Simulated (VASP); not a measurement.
Runs of VASP 6.6.1 on Si. The structure is that of space group Immm (No. 71), or close to it. The cells are those of the table. The cell was generated, and may not be a known phase.

```tsv
task	cell	k mesh	cutoff (eV)	gap on the mesh (eV)	pressure (GPa)	relaxed volume (Å³/atom)
relaxation of cell and atoms	relaxed from a = 2.724 Å, angles 122.2, 115.0, 92.6°, 1 atom	28 × 28 × 28	600	none	0.0	(a)
single point	a = 3.272 Å, angles 127.8, 116.0, 87.1°, 1 atom	8 × 8 × 8	520	none	-13.9	-
relaxation of cell and atoms	relaxed from a = 3.272 Å, angles 127.8, 116.0, 87.1°, 1 atom	8 × 8 × 8	600	none	-0.2	14.54
single point	a = 2.724 Å, angles 122.2, 115.0, 92.6°, 1 atom	8 × 8 × 8	520	none	-0.1	-
```

Alike in all rows: level PBE; potentials or basis VASP PAW PBE potentials, release 64 (Si); no spin polarisation; smearing gaussian 0.1 eV.

Estimate the missing entries.

(a) 14.51.

Caveats: some runs use coarse meshes; the cell stands under tension (at least some runs); the volume moved by over 15 % at a fixed basis, so the end points are rough (at least some runs).

A gap of «none» marks levels without a gap at the run's occupations.

Wall times: PBE single point (2 runs), 4.7 to 5.1 s each; PBE cell relaxation (2 runs), 47 s to 35 min each. They ran on one MPI rank of Intel Xeon Platinum 8559C (Emerald Rapids). Launch command: `mpirun -np 1 vasp_std > vasp.out`. Each time covers all that its run computed. The hosts were shared with other jobs.
